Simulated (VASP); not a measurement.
Crystal: GaN.

```
Ga N
1.0
     3.18169    0.00000    0.00000
    -1.59085    2.75543    0.00000
     0.00000    0.00000   10.37729
Ga N
4 4
Direct
  0.00000 0.00000 0.99964
  0.33333 0.66667 0.24993
  0.00000 0.00000 0.49964
  0.66667 0.33333 0.74993
  0.00000 0.00000 0.18764
  0.33333 0.66667 0.43779
  0.00000 0.00000 0.68764
  0.66667 0.33333 0.93779
```

Base run:

```yaml
Program: VASP 6.6.1
Functional: r2SCAN
Potentials_or_basis: VASP PAW PBE potentials, release 64 (Ga_d, N)
Cutoff: 520 eV
k_mesh: 12 × 12 × 4
Occupations: gaussian, width 0.01 eV
Spin: no spin polarisation
```

Its results: band gap on the k mesh 2.25 eV; pressure 1.1 GPa; largest force 0.009 eV/Å.

**Question.** The run is repeated on the same cell with these changes: functional from r2SCAN to PBE; further incar settings from ALGO = Normal; EDIFF = 1e-07; NBANDS = 46 to ALGO = Normal; EDIFF = 1e-06; NBANDS = 46. What comes out?

**Answer.** Band gap on the k mesh 1.85 eV; pressure 6.2 GPa; largest force 0.006 eV/Å.

Caveats: the PAW data sets were made with another functional, which shifts forces and pressure a little (at least some runs); the cell stands under pressure (at least some runs).

A k mesh can miss the band edges.

Wall time of the runs with 8 atoms in the input: PBE single point, 6.7 min; r2SCAN single point, 26 min. They ran on one MPI rank of Intel Xeon 8259CL. Launch command: `mpirun -np 1 vasp_std > vasp.out`. The times give a sense of scale, and aren't a controlled comparison. The hosts were shared with other jobs, which can slow a run.
